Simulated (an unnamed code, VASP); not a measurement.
# One calculation of Ca, two programs

The input INCAR:

```
  PREC = Accurate
  ENCUT = 520
  EDIFF = 1E-6
  ISMEAR = 1
  SIGMA = 1.0
  LREAL = F
  LASPH = T
  NELM = 100
  ALGO = Normal
  ISIF = 2
  LWAVE = F
  LCHARG = F
  GGA = CA
  NBANDS = 11
```

KPOINTS

```
regular mesh
0
Gamma
  10 10 10
```

Contents of POSCAR:

```
Ca
1.0
    0.0000000000      2.6714532750      2.6714532750
    2.6714532750      0.0000000000      2.6714532750
    2.6714532750      2.6714532750      0.0000000000
Ca
1
Direct
    0.0000000000      0.0000000000      0.0000000000
```

Input for the unnamed code:

```yaml
crystal:
  lattice:
    - [0.0, 2.671453275, 2.671453275]
    - [2.671453275, 0.0, 2.671453275]
    - [2.671453275, 2.671453275, 0.0]
  atoms:
    - { symbol: Ca, position: [0.0, 0.0, 0.0] }
hamiltonian:
  xc: lda
  pseudopotentials:
    kind: paw
    paw:
      Ca: "pseudopotentials/Ca.paw"
basis:
  ecutwfc: 420
  fft_grid_basis: typed
kpoints:
  mp_grid: { grid: [10, 10, 10], shift: [0, 0, 0] }
magnetization:
  spin_polarized: false
scf:
  occupations: { method: methfessel_paxton, width: 1.0 }
  lower_state_search: "off"
output:
  stress: true
  write_density: true
  write_potential: true
  elf: true
  volumetric_format: npy
```

Alike in both runs: task single point; functional LDA; k mesh 10 × 10 × 10; occupations methfessel-paxton of order 1, width 1 eV; no spin polarisation.

|  | VASP | unnamed code |
| --- | --- | --- |
| version | VASP 6.6.1 | unnamed code |
| potentials or method | VASP PAW LDA potentials, release 64 (Ca_sv), cutoff 520 eV | plane waves (420 eV) with PAW, scalar-relativistic |
| valence electrons in the cell | 10 | 10 |

|  | VASP | unnamed code | unnamed code less VASP |
| --- | --- | --- | --- |
| pressure (GPa) | 0.0 | 0.0 | 0.00 |

LDA's correlation is that of Perdew and Zunger in VASP and of Perdew and Wang (1992) in the unnamed code.

Cost of the runs:

|  | unnamed code | VASP |
| --- | --- | --- |
| wall time | 0.43 s | not given |
| run on | 2 threads | 1 core |
| processor | Intel Xeon 6975P-C (Granite Rapids) | Intel Xeon Platinum 8259CL (Skylake/Cascade Lake) |
| launch command | `dft run input.yaml --threads 2 --pin off --max-ram 5120MiB --backend cpu --events-out ev --progress --plain --runs-dir out` | `mpirun -np 1 vasp_std > vasp.out` |

Each run was timed once on a shared host, so it is rough. A run may also have computed things that aren't shown. The unnamed code was a development build. These times show the scale of the cost.
